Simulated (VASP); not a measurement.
# As2Se (P-4m2) in VASP: further runs, part 2 of 2

VASP 6.6.1. The steps go on from the part before.

### 4 Relaxation of cell and atoms, PBE

File INCAR:

```
PREC     = Accurate       # precision mode
ENCUT    = 600            # plane-wave cutoff, eV
EDIFF    = 1E-6           # SCF threshold, eV
ISMEAR   = 0              # smearing method
SIGMA    = 0.1            # smearing width, eV
LREAL    = F              # projectors in reciprocal space
LASPH    = T              # aspherical terms in the spheres
NELM     = 100            # most SCF steps
ALGO     = Normal         # electronic algorithm
ISIF     = 3              # what is computed and relaxed
LWAVE    = F              # write WAVECAR
LCHARG   = F              # write CHGCAR
GGA      = PE             # functional
IBRION   = 2              # ionic algorithm
NSW      = 100            # ionic steps
EDIFFG   = -0.01          # ionic threshold
```

File KPOINTS:

```
Automatic mesh
0
Gamma
  12 12 10
```

File POSCAR:

```
As2Se
1.0
    3.6501400244      0.0000000000      0.0000000000
    0.0000000000      3.6501400244      0.0000000000
    0.0000000000      0.0000000000      5.1723631318
As Se
2 1
Direct
    0.5000000000      0.0000000000      0.8908609648
    0.0000000000      0.5000000000      0.1091390352
    0.0000000000      0.0000000000      0.5000000000
```

Potentials or basis: VASP PAW PBE potentials, release 64 (As, Se).

On the command line:

```bash
> cat potpaw_PBE.64/As/POTCAR potpaw_PBE.64/Se/POTCAR > POTCAR
> mpirun -np 1 vasp_std > vasp.out
```

OUTCAR:

```text
PREC = Accurate
   ENCUT = 600
   EDIFF = 1E-6
   ISMEAR = 0
   LREAL = F
   LASPH = T
   NELM = 100
   ISIF = 3
   GGA = PE
   IBRION = 2
   NSW = 100
   EDIFFG = -0.01

 ion  position               nearest neighbor table
   1  0.500  0.000  0.891-   3 2.72   3 2.72   2 2.82   2 2.82   2 2.82   2 2.82
   2  0.000  0.500  0.109-   3 2.72   3 2.72   1 2.82   1 2.82   1 2.82   1 2.82
   3  0.000  0.000  0.500-   1 2.72   2 2.72   2 2.72   1 2.72

  LATTYP: Found a simple tetragonal cell.
 ALAT       =     3.6501400244
 C/A-ratio  =     1.4170314282

  Lattice vectors:

 A1 = (   3.6501400244,   0.0000000000,   0.0000000000)
 A2 = (   0.0000000000,   3.6501400244,   0.0000000000)
 A3 = (   0.0000000000,   0.0000000000,   5.1723631318)

Analysis of symmetry for initial positions (statically):
=====================================================================
 Subroutine PRICEL returns:
 Original cell was already a primitive cell.

 Routine SETGRP: Setting up the symmetry group for a
 simple tetragonal supercell.

 Subroutine GETGRP returns: Found  8 space group operations
 (whereof  8 operations were pure point group operations)
 out of a pool of 16 trial point group operations.

The static configuration has the point symmetry D_2d.

Analysis of symmetry for dynamics (positions and initial velocities):
=====================================================================
 Subroutine PRICEL returns:
 Original cell was already a primitive cell.

 Routine SETGRP: Setting up the symmetry group for a
 simple tetragonal supercell.

 Subroutine GETGRP returns: Found  8 space group operations
 (whereof  8 operations were pure point group operations)
 out of a pool of 16 trial point group operations.

The dynamic configuration has the point symmetry D_2d.

 Subroutine INISYM returns: Found  8 space group operations
 (whereof  8 operations are pure point group operations),
 and found     1 'primitive' translations

----------------------------------------------------------------------------------------

                                     Primitive cell

  volume of cell :      68.9141

  direct lattice vectors                    reciprocal lattice vectors
     3.650140024  0.000000000  0.000000000     0.273962093  0.000000000  0.000000000
     0.000000000  3.650140024  0.000000000     0.000000000  0.273962093  0.000000000
     0.000000000  0.000000000  5.172363132     0.000000000  0.000000000  0.193335227

  length of vectors
     3.650140024  3.650140024  5.172363132     0.273962093  0.273962093  0.193335227

  position of ions in fractional coordinates (direct lattice)
     0.500000000  0.000000000  0.890860965
     0.000000000  0.500000000  0.109139035
     0.000000000  0.000000000  0.500000000

  ion indices of the primitive-cell ions
   primitive index   ion index
                 1           1
                 2           2
                 3           3

----------------------------------------------------------------------------------------

 KPOINTS: Automatic mesh

Automatic generation of k-mesh.
 Grid dimensions read from file:
 generate k-points for:   12   12   10

 Generating k-lattice:
[... 54 lines left out ...]
   ISTART =      0    job   : 0-new  1-cont  2-samecut
   ICHARG =      2    charge: 1-file 2-atom 10-const
   ISPIN  =      1    spin polarized calculation?
   LNONCOLLINEAR =      F non collinear calculations
   LSORBIT =      F    spin-orbit coupling
   LASPH  =      T    aspherical Exc in radial PAW
   ENCUT  =  600.0 eV  44.10 Ry    6.64 a.u.   7.29  7.29 10.33*2*pi/ulx,y,z
   NELM   =    100;   NELMIN=  2; NELMDL= -5     # of ELM steps
   EDIFF  = 0.1E-05   stopping-criterion for ELM
   LREAL  =      F    real-space projection
   EDIFFG = -.1E-01   stopping-criterion for IOM
   NSW    =    100    number of steps for IOM
   IBRION =      2    ionic relax: 0-MD 1-quasi-New 2-CG
   NFREE  =      1    steps in history (QN), initial steepest desc. (CG)
   ISIF   =      3    stress and relaxation
   ISYM   =      2    0-nonsym 1-usesym 2-fastsym
   POTIM  = 0.5000    time-step for ionic-motion
   TEBEG  =    0.0;   TEEND  =   0.0 temperature during run
   PSTRESS=    0.0 pullay stress
   NELECT =      16.0000    total number of electrons
   NUPDOWN=      -1.0000    fix difference up-down
   EMIN   =  10.00;   EMAX   =-10.00  energy-range for DOS
   EFERMI =   0.00;   METHOD = LEGACY
   ISMEAR =     0;   SIGMA  =   0.10  broadening in eV -4-tet -1-fermi 0-gaus
   EFERMI_NEDOS =   21; number of points for ismear=-14 and -15
   IALGO  =     38    algorithm
   IMIX   =      4    mixing-type and parameters
     AMIX     =   0.40;   BMIX     =  1.00
     AMIX_MAG =   1.60;   BMIX_MAG =  1.00
  volume/ion in A,a.u.               =      22.97       155.02
  Fermi-wavevector in a.u.,A,eV,Ry     =   1.006187  1.901418 13.774712  1.012413
  Thomas-Fermi vector in A             =   2.138914
   LORBIT       =      0    0 simple, 1 ext, 2 COOP (PROOUT), +10 PAW based schemes
   GGA     = PE    functional components
   LHFCALC =     F    Hartree Fock is set to
   AEXX    =    0.0000 exact exchange contribution
   IVDW    =     0    specifies the selected vdW correction
   LEPSILON=     F    determine dielectric tensor
   LRPA    =     F    only Hartree local field effects (RPA)
 conjugate gradient relaxation of ions
 non-spin polarized calculation
 Gauss-broadening in eV      SIGMA  =   0.10
  energy-cutoff  :      600.00
  volume of cell :       68.91
 maximum number of plane-waves:      2348
 NGX is ok and might be reduce to    30

--------------------------------------- Ionic step        1  -------------------------------------------

 number of electron      16.0000001 magnetization

 Free energy of the ion-electron system (eV)
  ---------------------------------------------------
  ext. energy  EPLUGINS =         0.00000000
  ---------------------------------------------------
  free energy    TOTEN  =       -11.97954473 eV

  energy without entropy =      -11.97071852  energy(sigma->0) =      -11.97513162

------------------------ aborting loop because EDIFF is reached ----------------------------------------

  FORCE on cell =-STRESS in cart. coord.  units (eV):
  Direction    XX          YY          ZZ          XY          YZ          ZX
  --------------------------------------------------------------------------------------
  -------------------------------------------------------------------------------------
  Total        0.1530109      0.1530109     -0.2459058      0.0000000     -0.0000000      0.0000000
  in kB        3.5573354      3.5573354     -5.7170398      0.0000000     -0.0000000      0.0000000
  external PRESSURE =       0.4658770 kB  Pullay stress =       0.0000000 kB
[... 283 lines left out ...]
--------------------------------------- Ionic step        9  -------------------------------------------

 number of electron      15.9999998 magnetization

 Free energy of the ion-electron system (eV)
  ---------------------------------------------------
  ext. energy  EPLUGINS =         0.00000000
  ---------------------------------------------------
  free energy    TOTEN  =       -11.99270413 eV

  energy without entropy =      -11.98517890  energy(sigma->0) =      -11.98894151

 E-fermi :   4.4994     XC(G=0):  -9.6817

 val. band max:        4.4933703310   @ k =   0.5000   0.3333   0.4000
 cond. band min:       4.5008618685   @ k =   0.4167   0.1667   0.5000
 fundamental gap:      0.0074915375
 Fermi energy:         4.4993735511

 k-point     1 :       0.0000    0.0000    0.0000
  band No.  band energies     occupation
      1     -10.5063      2.00000
      2      -6.7153      2.00000
      3      -4.3861      2.00000
      4       0.9071      2.00000
      5       0.9653      2.00000
      6       0.9653      2.00000
      7       4.7322      0.00099
      8       4.7322      0.00099
      9       4.9467      0.00000
     10       7.1960      0.00000
     11       7.7916      0.00000
     12       7.7916      0.00000
[... 331 lines left out ...]
 k-point    24 :       0.4167    0.3333    0.0000
  band No.  band energies     occupation
      1      -8.8783      2.00000
      2      -6.2087      2.00000
      3      -5.7257      2.00000
      4      -0.3069      2.00000
      5       0.1803      2.00000
      6       0.3618      2.00000
      7       1.6075      2.00000
      8       2.5067      2.00000
      9       3.9285      2.00000
     10       4.7525      0.00034
     11       7.7159      0.00000
     12      10.3372      0.00000

 [... further k-points ...]

------------------------ aborting loop because EDIFF is reached ----------------------------------------

  FORCE on cell =-STRESS in cart. coord.  units (eV):
  Direction    XX          YY          ZZ          XY          YZ          ZX
  --------------------------------------------------------------------------------------
  -------------------------------------------------------------------------------------
  Total        0.0116762      0.0116762     -0.0048488      0.0000000     -0.0000000      0.0000000
  in kB        0.2698076      0.2698076     -0.1120442      0.0000000     -0.0000000      0.0000000
  external PRESSURE =       0.1425237 kB  Pullay stress =       0.0000000 kB
[... 18 lines left out ...]
  FREE ENERGIE OF THE ION-ELECTRON SYSTEM (eV)
  ---------------------------------------------------
  free  energy   TOTEN  =       -11.9927041295 eV

  energy  without entropy=      -11.9851788958  energy(sigma->0) =      -11.98894151

 reached required accuracy - stopping structural energy minimisation
```

Run time: 7.6 min. Hardware: 1 thread of AMD EPYC 7R13 (Zen 3), shared host; peak memory 0.31 GiB.

Results:

- Free energy: -11.9927 eV
- Relaxed volume: 23.11 Å³/atom
- Relaxed cell: a = 3.733 Å, b = 3.733 Å, c = 4.975 Å, α = 90.00°, β = 90.00°, γ = 90.00°
- Space group after relaxing (to 0.1 Å): P-4m2 (No. 115)
- Energy gained by relaxing: 4.4 meV/atom
- Ionic steps: 9
- Pressure after relaxing: 0.0 GPa
- Band gap on the k mesh: zero (bands 8 and 9 overlap by 1.92 eV)

The path:
```tsv
step	energy change (eV)	largest force (eV/Å)	pressure (GPa)	volume (Å³)
1	0.0000	0.0786	0.05	68.91
2	-0.0022	0.0855	0.05	68.98
3	-0.0077	0.0999	0.06	69.17
4	-0.0099	0.1317	0.05	69.49
5	-0.0103	0.1216	0.06	69.42
6	-0.0123	0.0563	-0.20	69.63
7	-0.0126	0.0178	-0.36	69.77
8	-0.0129	0.0116	0.25	69.05
9	-0.0132	0.0000	0.01	69.34
```

Final structure:
```xyz
3
Lattice="3.7333 0.0000 0.0000 0.0000 3.7333 0.0000 0.0000 0.0000 4.9748" Properties=species:S:1:pos:R:3 pbc="T T T"
As    1.8666    0.0000    4.4914
As    0.0000    1.8666    0.4834
Se    0.0000    0.0000    2.4874
```

Levels at points of the mesh, in eV from the Fermi level:
```tsv
k point	band 4	band 5	band 6	band 7	band 8	band 9	band 10	band 11	band 12
(0.00, 0.00, 0.00)	-3.59	-3.53	-3.53	0.23	0.23	0.45	2.70	3.29	3.29
(0.50, 0.00, 0.00)	-5.30	-3.82	-2.33	-2.33	-0.02	0.99	1.71	2.09	2.82
(0.50, 0.50, 0.00)	-5.20	-4.48	-3.72	-3.07	-3.07	-0.42	-0.42	2.39	5.06
(0.00, 0.00, 0.50)	-2.66	-2.64	-2.64	-1.76	-1.76	-0.80	0.72	4.78	4.78
(0.50, 0.00, 0.50)	-5.72	-2.39	-1.80	-1.34	0.08	0.37	0.63	2.80	3.58
(0.50, 0.50, 0.50)	-6.82	-5.03	-4.62	-4.62	0.81	1.03	2.76	2.76	3.73
```

### 5 Summary

| task | cell | k mesh | cutoff (eV) | gap on the mesh (eV) | pressure (GPa) | relaxed volume (Å³/atom) |
| --- | --- | --- | --- | --- | --- | --- |
| relaxation of cell and atoms | relaxed from a = 3.642, b = 3.642, c = 5.200 Å, 3 atoms, atomic positions A | 6 × 6 × 4 | 600 | none | 0.0 | 23.03 |
| single point | a = 3.737, b = 3.737, c = 4.962 Å, 3 atoms, atomic positions B | 12 × 12 × 10 | 520 | none | 0.1 | - |
| relaxation of cell and atoms | relaxed from a = 3.650, b = 3.650, c = 5.172 Å, 3 atoms, atomic positions C | 12 × 12 × 10 | 600 | none | 0.0 | 23.11 |

Alike in all rows: level PBE; potentials or basis VASP PAW PBE potentials, release 64 (As, Se); no spin polarisation; smearing gaussian 0.1 eV.

Absolute energies hang on the potentials; compare differences alone.

The gap in the log of VASP goes by the Fermi energy; the results here count the filled bands.